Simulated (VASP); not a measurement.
A run of VASP 6.6.1:

File INCAR:

```
PREC = Accurate
ENCUT = 520
EDIFF = 1E-6
ISMEAR = 0
SIGMA = 0.1
LREAL = F
LASPH = T
NELM = 60
ALGO = Normal
ISIF = 2
LWAVE = F
LCHARG = T
GGA = PE
LELF = T
LVHAR = T
NBANDS = 44
```

File KPOINTS:

```
regular mesh
0
Gamma
  3 3 4
```

File POSCAR:

```
Hf2ZrS6
1.0
    6.2298061800      0.0000000000      0.0000000000
   -3.1149030900      5.3951704100      0.0000000000
    0.0000000000      0.0000000000      5.8862571500
Zr Hf S
1 2 6
Direct
    0.0000000000      0.0000000000      0.0000000000
    0.3333333300      0.6666666700      0.0000000000
    0.6666666700      0.3333333300      0.0000000000
    0.6666666700      0.0000000000      0.7620900300
    0.3333333300      0.3333333300      0.7620900300
    0.0000000000      0.6666666700      0.7620900300
    0.3333333300      0.0000000000      0.2379099700
    0.0000000000      0.3333333300      0.2379099700
    0.6666666700      0.6666666700      0.2379099700
```

Potentials or basis: VASP PAW PBE potentials, release 64 (Zr_sv, Hf_pv, S).

The run is started by

```bash
$ cat potpaw_PBE.64/Zr_sv/POTCAR potpaw_PBE.64/Hf_pv/POTCAR potpaw_PBE.64/S/POTCAR > POTCAR
$ mpirun -np 1 vasp_std > vasp.out
```

Hardware: 1 thread of Intel(R) Xeon(R) 6975P-C (Granite Rapids), with other jobs on the host.

How long does it take, and how much memory?

Run time: 51 s on 1 thread of Intel(R) Xeon(R) 6975P-C (Granite Rapids), on a shared host, peak memory 0.36 GiB. Counts: scf iterations 14, k points 10.
